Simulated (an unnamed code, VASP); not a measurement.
One calculation of YSiO3, two programs

```
CELL_PARAMETERS angstrom
6.42079 0.00000 0.00000
0.00000 5.15450 0.00000
-1.26758 0.00000 4.01341
ATOMIC_POSITIONS crystal
Y 0.77550 0.25000 0.62090
Y 0.22450 0.75000 0.37910
O 0.37600 0.25000 0.31100
O 0.62400 0.75000 0.68900
O 0.17900 0.01800 0.84500
O 0.82100 0.51800 0.15500
O 0.82100 0.98200 0.15500
O 0.17900 0.48200 0.84500
Si 0.21500 0.25000 0.99900
Si 0.78500 0.75000 0.00100
```

Alike in both runs: task single point; functional PBE; k mesh 3 × 4 × 5; occupations fermi-dirac, width 0.0706 eV; no spin polarisation.

|  | VASP | unnamed code |
| --- | --- | --- |
| version | VASP 6.6.1 | unnamed code |
| potentials or method | VASP PAW PBE potentials, release 64 (Y_sv, O, Si), cutoff 600 eV | PAW plane waves |
| valence electrons in the cell | 66 | 66 |

|  | VASP | unnamed code | unnamed code less VASP |
| --- | --- | --- | --- |
| gap on the k mesh at the Fermi level (eV) | none | none | - |
| rms of the force components (eV/Å) | 8.686 | 8.862 | +0.1758 |

A gap of «none» marks a metal or a gap that the smearing closes.

Cost of the runs:

- unnamed code: 16 s of wall time on 1 thread of an Arm Neoverse V1, started by `dft run input.yaml --threads 1 --pin off --max-ram 2560MiB --backend cpu --events-out ev --progress --plain --runs-dir out`.

Each run was timed once on a host shared with other jobs, which can slow it. A run may also have computed things that aren't shown. The unnamed code was a development build. These times show the scale of the cost.
